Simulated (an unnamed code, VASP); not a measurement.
# Two plane-wave programs on WC

File INCAR:

```
PREC = Accurate
ENCUT = 520
EDIFF = 1E-6
ISMEAR = 0
SIGMA = 0.15
LREAL = F
LASPH = T
NELM = 60
ALGO = Normal
ISIF = 2
LWAVE = F
LCHARG = F
GGA = PS
NBANDS = 16
```

Contents of KPOINTS:

```
Automatic mesh
0
Gamma
  18 18 18
```

Contents of POSCAR:

```
WC
1.0
    0.0000000000      2.1926840000      2.1926840000
    2.4393609500      0.0000000000      2.1926840000
    2.4393609500      2.1926840000      0.0000000000
W C
1 1
Direct
    0.0000000000      0.0000000000      0.0000000000
    0.5000000000      0.5000000000      0.5000000000
```

Input for the unnamed code:

```yaml
crystal:
  lattice:
    - [0.0, 2.192684, 2.192684]
    - [2.43936095, 0.0, 2.192684]
    - [2.43936095, 2.192684, 0.0]
  atoms:
    - { symbol: W, position: [0.0, 0.0, 0.0] }
    - { symbol: C, position: [0.5, 0.5, 0.5] }
basis:
  ecutwfc: 420
kpoints:
  mp_grid: { grid: [18, 18, 18] }
hamiltonian:
  xc: pbesol
scf:
  occupations: { method: gaussian, width: 0.15 }
output:
  forces: true
  stress: true
  eigenvalues: true
```

Change from the starting cell: strain +0.1125 x Voigt [1, 0, 0, 0, 0, 0], atoms carried along.

Alike in both runs: task single point; functional PBEsol; k mesh 18 × 18 × 18; occupations gaussian, width 0.15 eV; no spin polarisation.

```csv
,VASP,unnamed code
version,VASP 6.6.1,unnamed code
potentials or method,"VASP PAW PBE potentials, release 64 (W_sv, C)","scalar-relativistic, plane waves, PAW"
plane-wave cutoff (eV),520,420
valence electrons in the cell,18,18
```

|  | VASP | unnamed code | unnamed code less VASP |
| --- | --- | --- | --- |
| gap on the k mesh at the Fermi level (eV) | none | none | - |
| pressure (GPa) | -32.0 | -32.6 | -0.64 |
| traceless stress, the component that is largest in VASP (GPa) | -14.25 | -14.07 | +0.178 |

VASP's potentials were made for PBE, not for PBEsol. A gap of «none» marks a metal or a gap that the smearing closes. Both programs put the cell under strong tension, so it lies far from rest at this level. The functional is the same, so the differences come from potentials, cutoffs and numerics.

Neither program's run includes spin-orbit coupling. Noted on VASP's run: the cell as given lies far from equilibrium.

Cost of the runs:

|  | unnamed code | VASP |
| --- | --- | --- |
| wall time | 5.2 s | not given |
| run on | 1 thread | 1 core |
| processor | not recorded | AMD EPYC 7571 |
| launch command | `dft run input.yaml --threads 1 --pin off --max-ram 1228MiB --backend cpu --events-out ev --progress --plain --runs-dir out` | `mpirun -np 1 vasp_std > vasp.out` |

Each run was timed once on a host shared with other jobs, which can slow it. A time includes anything else that the run computed. The unnamed code was a development build. These times show the scale of the cost.
